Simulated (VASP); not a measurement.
Al3H2, 10 atoms in the cell. Symmetry: Cmcm, No. 63, orthorhombic system. The conventional cell has a = 14.519 Å, b = 4.370 Å, c = 4.277 Å, α = 90.00°, β = 90.00°, γ = 90.00°. Within 2.4 Å of Al (site symmetry m) lie 1 H at 1.78 Å. Al (site symmetry m2m) has 2 H at 1.74 Å within 2.3 Å. Within 2.3 Å of H (site symmetry m) lie 2 Al at 1.74 to 1.78 Å and 2 H at 2.22 Å. The cell was generated, and may not be a known phase.

```yaml
Program: VASP 6.6.1
Task: single point
Functional: PBE
Potentials_or_basis: VASP PAW PBE potentials, release 64 (Al, H)
Cutoff: 500 eV
k_mesh: 4 × 4 × 4
Occupations: gaussian, width 0.2 eV
Spin: no spin polarisation
Dipole_correction: no
Further_INCAR_settings: ALGO = Normal; EDIFF = 1e-06; NBANDS = 22
```

Potentials or basis: VASP PAW PBE potentials, release 64 (Al, H).

Run with:

```sh
$ cat potpaw_PBE.64/Al/POTCAR potpaw_PBE.64/H/POTCAR > POTCAR
$ mpirun -np 1 vasp_std > vasp.out
```

Hardware: 1 thread of Intel Xeon 8481C, with other jobs on the host.

Problem. How long does it take, and how much memory?

Solution. Wall time 99 s on 1 thread of Intel Xeon 8481C, on a shared host, peak memory 0.3 GiB. Counts: scf iterations 14, k points 21.
